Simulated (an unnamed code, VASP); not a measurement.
**Two plane-wave programs on Pb**

The input INCAR:

```
PREC     = Accurate       # precision mode
ENCUT    = 520            # plane-wave cutoff, eV
EDIFF    = 1E-7           # SCF threshold, eV
ISMEAR   = 0              # smearing method
SIGMA    = 0.1            # smearing width, eV
LREAL    = False          # projectors in reciprocal space
LASPH    = True           # aspherical terms in the spheres
NELM     = 100            # most SCF steps
ALGO     = Normal         # electronic algorithm
ISIF     = 2              # what is computed and relaxed
LWAVE    = False          # write WAVECAR
LCHARG   = False          # write CHGCAR
GGA      = PE             # functional
NBANDS   = 21             # bands
```

The input KPOINTS:

```
Automatic mesh
0
Gamma
  6 6 6
```

Contents of POSCAR:

```
Pb
1.0
    0.0000000000      3.1883116845      5.0601050215
    2.2364549258      0.0000000000      5.0601050215
    2.2364549258      3.1883116845      0.0000000000
Pb
2
Direct
    0.0871000000      0.0871000000      0.9129000000
    0.9129000000      0.9129000000      0.0871000000
```

Input for the unnamed code:

```yaml
crystal:
  lattice:
    - [0.0, 3.1883116845, 5.0601050215]
    - [2.2364549258, 0.0, 5.0601050215]
    - [2.2364549258, 3.1883116845, 0.0]
  atoms:
    - { symbol: Pb, position: [0.0871, 0.0871, 0.9129] }
    - { symbol: Pb, position: [0.9129, 0.9129, 0.0871] }
basis:
  ecutwfc: 420
kpoints:
  mp_grid: { grid: [6, 6, 6] }
hamiltonian:
  xc: pbe
scf:
  occupations: { method: gaussian, width: 0.1 }
  lower_state_search: "off"
output:
  forces: true
  stress: true
  eigenvalues: true
```

Alike in both runs: task single point; functional PBE; k mesh 6 × 6 × 6; occupations gaussian, width 0.1 eV; no spin polarisation.

|  | VASP | unnamed code |
| --- | --- | --- |
| version | VASP 6.6.1 | unnamed code |
| potentials or method | VASP PAW PBE potentials, release 64 (Pb_d) | scalar-relativistic, plane waves, PAW |
| plane-wave cutoff (eV) | 520 | 420 |
| valence electrons in the cell | 28 | 28 |

```tsv
	VASP	unnamed code	unnamed code less VASP
gap on the k mesh at the Fermi level (eV)	none	none	-
rms of the force components (eV/Å)	36.414	38.469	+2.0557
```

Atom by atom the forces differ by 2.056 eV/Å (rms over components). A gap of «none» marks a metal or a gap that the smearing closes.

Neither program's run includes spin-orbit coupling.
